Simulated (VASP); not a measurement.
Set up this calculation in VASP 6.6.1, as the native input.

| Quantity | Value |
| --- | --- |
| Task | single point |
| Functional | PBE |
| Dispersion | D3(BJ) |
| Potentials or basis | VASP PAW PBE potentials, release 64 (In_d, As, H) |
| Cutoff | 400 eV |
| k mesh | 6 × 6 × 1 |
| Occupations | gaussian, width 0.05 eV |
| Spin | no spin polarisation |
| Dipole correction | yes |
| Further INCAR settings | ALGO = Normal; EDIFF = 1e-06; NBANDS = 18; NELMDL = -8 |

The structure of InAsH2 lies in POSCAR:

```
InAsH2
1.0
    4.3353547912      0.0000000000      0.0000000000
   -2.1676773956      3.7545273836      0.0000000000
    0.0000000000      0.0000000000     18.6695326066
In As H
1 1 2
Direct
    0.3333333333      0.6666666667      0.2501151317
    0.6666666667      0.3333333333      0.2142528195
   -0.1332070910      0.0000000000      0.3084990250
    0.1332070910      0.0000000000      0.3084990250
```

The input as run:

INCAR

```
SYSTEM = InAsH2
PREC     = Accurate       ! precision mode
ENCUT    = 400            ! plane-wave cutoff, eV
EDIFF    = 1E-6           ! SCF threshold, eV
ISMEAR   = 0              ! smearing method
SIGMA    = 0.05           ! smearing width, eV
LREAL    = .False.        ! projectors in reciprocal space
LASPH    = .True.         ! aspherical terms in the spheres
NELM     = 120            ! most SCF steps
ALGO     = Normal         ! electronic algorithm
ISIF     = 2              ! what is computed and relaxed
LWAVE    = .False.        ! write WAVECAR
LCHARG   = .False.        ! write CHGCAR
LDIPOL   = .True.       
IDIPOL   = 3            
DIPOL    = 0.5 0.5 0.270
GGA      = PE             ! functional
IVDW     = 12             ! dispersion correction
NBANDS   = 18             ! bands
GGA_COMPAT= .False.      
NELMDL   = -8
```

KPOINTS

```
regular mesh
0
Gamma
  6 6 1
  0 0 0
```

Potentials or basis: VASP PAW PBE potentials, release 64 (In_d, As, H).

Launch:

```sh
$ cat potpaw_PBE.64/In_d/POTCAR potpaw_PBE.64/As/POTCAR potpaw_PBE.64/H/POTCAR > POTCAR
$ mpirun -np 1 vasp_std > vasp.out
```

It gave:

```yaml
Largest_force: 3.318 eV/Å
Band_gap_on_the_k_mesh: 0.93 eV
Dispersion_energy_per_atom: -0.112 eV
```

Caveat: spin-orbit coupling is left out, which moves the levels of the heavy elements.

It took 100 s on 1 thread of Intel Xeon 8481C, on a shared host, peak memory 0.33 GiB.
